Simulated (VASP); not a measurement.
# GaGe (F-43m) in VASP: further runs

The runs below take GaGe through relaxation of cell and atoms, single point, with PBE.

Program: VASP 6.6.1. These are calculated values, not measurements. Logs are shortened: lines on timing, memory, paths and dates and some standing lists are left out, and cuts for length are marked.

## 1. The cell of the first run

The structure is cubic, space group F-43m (No. 216). The conventional cell has a = 5.521 Å, b = 5.521 Å, c = 5.521 Å, α = 90.00°, β = 90.00°, γ = 90.00°. Within 3.2 Å of Ge (site symmetry -43m) lie 4 Ga at 2.39 Å. Ga (site symmetry -43m) has 4 Ge at 2.39 Å within 3.2 Å.

## 2. Relaxation of cell and atoms, PBE, target pressure 5 GPa, at which the enthalpy is minimised

Input file INCAR:

```
SYSTEM = GaGe
PREC = Accurate
ENCUT = 500
EDIFF = 1E-7
ISMEAR = -1
SIGMA = 0.1
LREAL = .FALSE.
LASPH = .TRUE.
NELM = 120
ALGO = Normal
ISIF = 3
LWAVE = .FALSE.
LCHARG = .FALSE.
GGA = PE
IBRION = 2
NSW = 60
EDIFFG = -0.03
PSTRESS = 50.0
GGA_COMPAT = .FALSE.
NELMIN = 4
```

Input file KPOINTS:

```
regular mesh
0
G
  11 11 11
  0 0 0
```

Input file POSCAR:

```
GaGe
1.0
    0.0000000000      2.7604770000      2.7604770000
    2.7604770000      0.0000000000      2.7604770000
    2.7604770000      2.7604770000      0.0000000000
Ge Ga
1 1
Direct
    0.0000000000      0.0000000000      0.0000000000
    0.2500000000      0.2500000000      0.2500000000
```

Potentials or basis: VASP PAW PBE potentials, release 64 (Ge_d, Ga_d).

The run is started by

```bash
$ cat potpaw_PBE.64/Ge_d/POTCAR potpaw_PBE.64/Ga_d/POTCAR > POTCAR
$ mpirun -np 1 vasp_std > vasp.out
```

OUTCAR:

```text
SYSTEM = GaGe
   PREC = Accurate
   ENCUT = 500
   EDIFF = 1E-7
   ISMEAR = -1
   LREAL = .FALSE.
   LASPH = .TRUE.
   NELM = 120
   ISIF = 3
   GGA = PE
   IBRION = 2
   NSW = 60
   EDIFFG = -0.03
   PSTRESS = 50.0
   NELMIN = 4

 ion  position               nearest neighbor table
   1  0.000  0.000  0.000-   2 2.39   2 2.39   2 2.39   2 2.39
   2  0.250  0.250  0.250-   1 2.39   1 2.39   1 2.39   1 2.39

  LATTYP: Found a face centered cubic cell.
 ALAT       =     5.5209540000

  Lattice vectors:

 A1 = (   0.0000000000,   2.7604770000,   2.7604770000)
 A2 = (   2.7604770000,   0.0000000000,   2.7604770000)
 A3 = (   2.7604770000,   2.7604770000,   0.0000000000)

Analysis of symmetry for initial positions (statically):
=====================================================================
 Subroutine PRICEL returns:
 Original cell was already a primitive cell.

 Routine SETGRP: Setting up the symmetry group for a
 face centered cubic supercell.

 Subroutine GETGRP returns: Found 24 space group operations
 (whereof 24 operations were pure point group operations)
 out of a pool of 48 trial point group operations.

The static configuration has the point symmetry T_d .

Analysis of symmetry for dynamics (positions and initial velocities):
=====================================================================
 Subroutine PRICEL returns:
 Original cell was already a primitive cell.

 Routine SETGRP: Setting up the symmetry group for a
 face centered cubic supercell.

 Subroutine GETGRP returns: Found 24 space group operations
 (whereof 24 operations were pure point group operations)
 out of a pool of 48 trial point group operations.

The dynamic configuration has the point symmetry T_d .

 Subroutine INISYM returns: Found 24 space group operations
 (whereof 24 operations are pure point group operations),
 and found     1 'primitive' translations

----------------------------------------------------------------------------------------

                                     Primitive cell

  volume of cell :      42.0710

  direct lattice vectors                    reciprocal lattice vectors
     0.000000000  2.760477000  2.760477000    -0.181128117  0.181128117  0.181128117
     2.760477000  0.000000000  2.760477000     0.181128117 -0.181128117  0.181128117
     2.760477000  2.760477000  0.000000000     0.181128117  0.181128117 -0.181128117

  length of vectors
     3.903904012  3.903904012  3.903904012     0.313723101  0.313723101  0.313723101

  position of ions in fractional coordinates (direct lattice)
     0.000000000  0.000000000  0.000000000
     0.250000000  0.250000000  0.250000000

  ion indices of the primitive-cell ions
   primitive index   ion index
                 1           1
                 2           2

----------------------------------------------------------------------------------------

 KPOINTS: regular mesh

Automatic generation of k-mesh.
 Grid dimensions read from file:
 generate k-points for:   11   11   11

 Generating k-lattice:

  Cartesian coordinates                     Fractional coordinates (reciprocal lattice)
    -0.016466192  0.016466192  0.016466192     0.090909091  0.000000000  0.000000000
     0.016466192 -0.016466192  0.016466192     0.000000000  0.090909091  0.000000000
     0.016466192  0.016466192 -0.016466192     0.000000000  0.000000000  0.090909091

  Length of vectors
     0.028520282  0.028520282  0.028520282

  Shift w.r.t. Gamma in fractional coordinates (k-lattice)
     0.000000000  0.000000000  0.000000000

 Subroutine IBZKPT returns following result:
 ===========================================

 Found     56 irreducible k-points:

 Following reciprocal coordinates:
            Coordinates               Weight
  0.000000  0.000000  0.000000      1.000000
  0.090909  0.000000  0.000000      8.000000
  0.181818  0.000000  0.000000      8.000000
  0.272727  0.000000  0.000000      8.000000
  0.363636  0.000000  0.000000      8.000000
  0.454545  0.000000  0.000000      8.000000
[... 16 lines left out ...]
 -0.272727  0.181818  0.000000     24.000000
 -0.181818  0.181818  0.000000     12.000000
 [... further k-points ...]
   k-points           NKPTS =     56   k-points in BZ     NKDIM =     56   number of bands    NBANDS=     17
   number of dos      NEDOS =    301   number of ions     NIONS =      2
   total plane-waves  NPLWV =  21952
   dimension x,y,z NGX =    28 NGY =   28 NGZ =   28
   dimension x,y,z NGXF=    56 NGYF=   56 NGZF=   56
   ions per type =               1   1
   NGX,Y,Z   is equivalent  to a cutoff of  11.92, 11.92, 11.92 a.u.
   NGXF,Y,Z  is equivalent  to a cutoff of  23.85, 23.85, 23.85 a.u.
 SYSTEM =  GaGe
   PREC   = accura    normal or accurate (medium, high low for compatibility)
   ISTART =      0    job   : 0-new  1-cont  2-samecut
   ICHARG =      2    charge: 1-file 2-atom 10-const
   ISPIN  =      1    spin polarized calculation?
   LNONCOLLINEAR =      F non collinear calculations
   LSORBIT =      F    spin-orbit coupling
   LASPH  =      T    aspherical Exc in radial PAW
   ENCUT  =  500.0 eV  36.75 Ry    6.06 a.u.   7.12  7.12  7.12*2*pi/ulx,y,z
   NELM   =    120;   NELMIN=  4; NELMDL= -5     # of ELM steps
   EDIFF  = 0.1E-06   stopping-criterion for ELM
   LREAL  =      F    real-space projection
   EDIFFG = -.3E-01   stopping-criterion for IOM
   NSW    =     60    number of steps for IOM
   IBRION =      2    ionic relax: 0-MD 1-quasi-New 2-CG
   NFREE  =      1    steps in history (QN), initial steepest desc. (CG)
   ISIF   =      3    stress and relaxation
   ISYM   =      2    0-nonsym 1-usesym 2-fastsym
   POTIM  = 0.5000    time-step for ionic-motion
   TEBEG  =    0.0;   TEEND  =   0.0 temperature during run
   PSTRESS=   50.0 pullay stress
   NELECT =      27.0000    total number of electrons
   NUPDOWN=      -1.0000    fix difference up-down
   EMIN   =  10.00;   EMAX   =-10.00  energy-range for DOS
   EFERMI =   0.00;   METHOD = LEGACY
   ISMEAR =    -1;   SIGMA  =   0.10  broadening in eV -4-tet -1-fermi 0-gaus
   EFERMI_NEDOS =   21; number of points for ismear=-14 and -15
   IALGO  =     38    algorithm
   IMIX   =      4    mixing-type and parameters
     AMIX     =   0.40;   BMIX     =  1.00
     AMIX_MAG =   1.60;   BMIX_MAG =  1.00
  volume/ion in A,a.u.               =      21.04       141.95
  Fermi-wavevector in a.u.,A,eV,Ry     =   1.412110  2.668502 27.130772  1.994055
  Thomas-Fermi vector in A             =   2.533893
   LORBIT       =      0    0 simple, 1 ext, 2 COOP (PROOUT), +10 PAW based schemes
   GGA     = PE    functional components
   LHFCALC =     F    Hartree Fock is set to
   AEXX    =    0.0000 exact exchange contribution
   IVDW    =     0    specifies the selected vdW correction
   LEPSILON=     F    determine dielectric tensor
   LRPA    =     F    only Hartree local field effects (RPA)
 conjugate gradient relaxation of ions
 non-spin polarized calculation
  energy-cutoff  :      500.00
  volume of cell :       42.07
 maximum number of plane-waves:      1079
   NGX = 15   NGY = 15   NGZ = 15

--------------------------------------- Ionic step        1  -------------------------------------------

 number of electron      27.0000020 magnetization

 Free energy of the ion-electron system (eV)
  ---------------------------------------------------
  ext. energy  EPLUGINS =         0.00000000
  ---------------------------------------------------
  free energy    TOTEN  =        -6.92068848 eV

  energy without entropy =       -6.88687239  energy(sigma->0) =       -6.90378044

 E-fermi :   4.1808     XC(G=0): -10.2394

 val. band max:        4.1636449751   @ k =   0.2727   0.1818   0.0000
 cond. band min:       4.2750296930   @ k =  -0.2727   0.2727   0.0000
 fundamental gap:      0.1113847179
 Fermi energy:         4.1807519636

 k-point     1 :       0.0000    0.0000    0.0000
  band No.  band energies     occupation
      1     -19.7377      2.00000
      2     -19.7377      2.00000
      3     -19.7377      2.00000
      4     -19.7074      2.00000
      5     -19.7074      2.00000
      6     -10.2511      2.00000
[... 9 lines left out ...]
     16       8.9081      0.00000
     17       8.9081      0.00000
[... 1016 lines left out ...]
  FREE ENERGIE OF THE ION-ELECTRON SYSTEM (eV)
  ---------------------------------------------------
  free  energy   TOTEN  =        -7.0850467389 eV

  energy  without entropy=       -7.0473145057  energy(sigma->0) =       -7.06618062

  enthalpy is  TOTEN    =        -5.6378924233 eV   P V=        1.4471543156

--------------------------------------- Ionic step        3  -------------------------------------------

 number of electron      26.9999982 magnetization

 Free energy of the ion-electron system (eV)
  ---------------------------------------------------
  ext. energy  EPLUGINS =         0.00000000
  ---------------------------------------------------
  free energy    TOTEN  =        -7.04766789 eV

  energy without entropy =       -7.01144687  energy(sigma->0) =       -7.02955738

 E-fermi :   3.6651     XC(G=0):  -9.9394

 val. band max:        3.6609946029   @ k =   0.2727   0.1818   0.0000
 cond. band min:       3.7569343034   @ k =  -0.2727   0.2727   0.0000
 fundamental gap:      0.0959397006
 Fermi energy:         3.6651492931

 k-point     1 :       0.0000    0.0000    0.0000
  band No.  band energies     occupation
      1     -20.2460      2.00000
      2     -20.2460      2.00000
      3     -20.2460      2.00000
      4     -20.2209      2.00000
      5     -20.2209      2.00000
      6     -10.7078      2.00000
[... 9 lines left out ...]
     16       8.2486      0.00000
     17       8.2486      0.00000
[... 482 lines left out ...]
 POSITION                                       TOTAL-FORCE (eV/Angst)
 -----------------------------------------------------------------------------------
      0.00000      0.00000      0.00000         0.000000      0.000000     -0.000000
      1.40942      1.40942      1.40942        -0.000000     -0.000000      0.000000
 -----------------------------------------------------------------------------------
    total drift:                               -0.000000     -0.000000     -0.000001

  FREE ENERGIE OF THE ION-ELECTRON SYSTEM (eV)
  ---------------------------------------------------
  free  energy   TOTEN  =        -7.0476678866 eV

  energy  without entropy=       -7.0114468712  energy(sigma->0) =       -7.02955738

  enthalpy is  TOTEN    =        -5.6496910487 eV   P V=        1.3979768378

 reached required accuracy - stopping structural energy minimisation
```

Run time: 1.7 min. Hardware: 1 thread of Intel Xeon 8481C, shared host; peak memory 0.19 GiB.

Results:

```yaml
Free_energy: -7.0477 eV
Relaxed_volume: 22.40 Å³/atom
Relaxed_cell: a = 3.986 Å, b = 3.986 Å, c = 3.986 Å, α = 60.00°, β = 60.00°, γ = 60.00°
Space_group_after_relaxing_to_0.1_Å: F-43m (No. 216)
Energy_change_on_relaxing_the_run_minimises_the_enthalpy: -63.5 meV/atom
Ionic_steps: 3
Pressure_after_relaxing: 5.0 GPa
Band_gap_on_the_k_mesh: zero (an odd number of electrons rules out a gap without spin polarisation)
```

The path:
| step | energy change (eV) | largest force (eV/Å) | pressure (GPa) | volume (Å³) |
| --- | --- | --- | --- | --- |
| 1 | 0.0000 | 0.0000 | 10.21 | 42.07 |
| 2 | -0.1644 | 0.0000 | 2.72 | 46.37 |
| 3 | -0.1270 | 0.0000 | 5.00 | 44.80 |

Final structure:
```cif
data_structure
_symmetry_space_group_name_H-M 'P 1'
_symmetry_Int_Tables_number 1
_cell_length_a 3.9864
_cell_length_b 3.9864
_cell_length_c 3.9864
_cell_angle_alpha 60.000
_cell_angle_beta 60.000
_cell_angle_gamma 60.000
_cell_volume 44.80
loop_
_atom_site_label
_atom_site_type_symbol
_atom_site_fract_x
_atom_site_fract_y
_atom_site_fract_z
_atom_site_occupancy
Ge1 Ge 0.00000 0.00000 0.00000 1
Ga1 Ga 0.25000 0.25000 0.25000 1
```

Caveat: the cell is relaxed towards a set pressure, so the run minimises the enthalpy, not the energy; an odd number of electrons without spin polarisation forces a metal; a magnetic or distorted state may lie lower.

## 3. Single point, PBE

This run uses another cell than the first one, of 22.41 Å³/atom.

Input file INCAR:

```
ALGO     = Normal         # electronic algorithm
EDIFF    = 1E-6           # SCF threshold, eV
ENCUT    = 500            # plane-wave cutoff, eV
GGA      = PE             # functional
GGA_COMPAT= False        
ISIF     = 2              # what is computed and relaxed
ISMEAR   = -1             # smearing method
LASPH    = True           # aspherical terms in the spheres
LCHARG   = False          # write CHGCAR
LREAL    = False          # projectors in reciprocal space
LWAVE    = False          # write WAVECAR
NBANDS   = 20             # bands
NELM     = 120            # most SCF steps
PREC     = Accurate       # precision mode
SIGMA    = 0.1            # smearing width, eV
```

Input file KPOINTS:

```
k-points
0
Gamma
  11 11 11
```

Input file POSCAR:

```
GaGe
1.0
    0.0000000000      2.8193462126      2.8193462126
    2.8193462126      0.0000000000      2.8193462126
    2.8193462126      2.8193462126      0.0000000000
Ge Ga
1 1
Direct
    0.0000000000      0.0000000000      0.0000000000
    0.2500000000      0.2500000000      0.2500000000
```

Potentials or basis: VASP PAW PBE potentials, release 64 (Ge_d, Ga_d).

The run is started by

```bash
$ cat potpaw_PBE.64/Ge_d/POTCAR potpaw_PBE.64/Ga_d/POTCAR > POTCAR
$ mpirun -np 1 vasp_std > vasp.out
```

Wall time 98 s (1 thread of Intel Xeon 8481C, shared host); peak memory 0.2 GiB.

The run converged. Its results:

* Free energy: -7.0501 eV
* Pressure: 5.0 GPa
* Band gap on the k mesh: zero (an odd number of electrons rules out a gap without spin polarisation)

Levels at points of the mesh, in eV from the Fermi level:
```tsv
k point	band 10	band 11	band 12	band 13	band 14	band 15	band 16	band 17	band 18	band 19
(0.00, 0.00, 0.00)	-14.30	-10.97	1.89	1.89	1.89	2.93	4.58	4.58	4.58	8.10
```

Caveat: the cell stands under pressure; an odd number of electrons without spin polarisation forces a metal; a magnetic or distorted state may lie lower.

The gap in the log of VASP goes by the Fermi energy; the results here count the filled bands.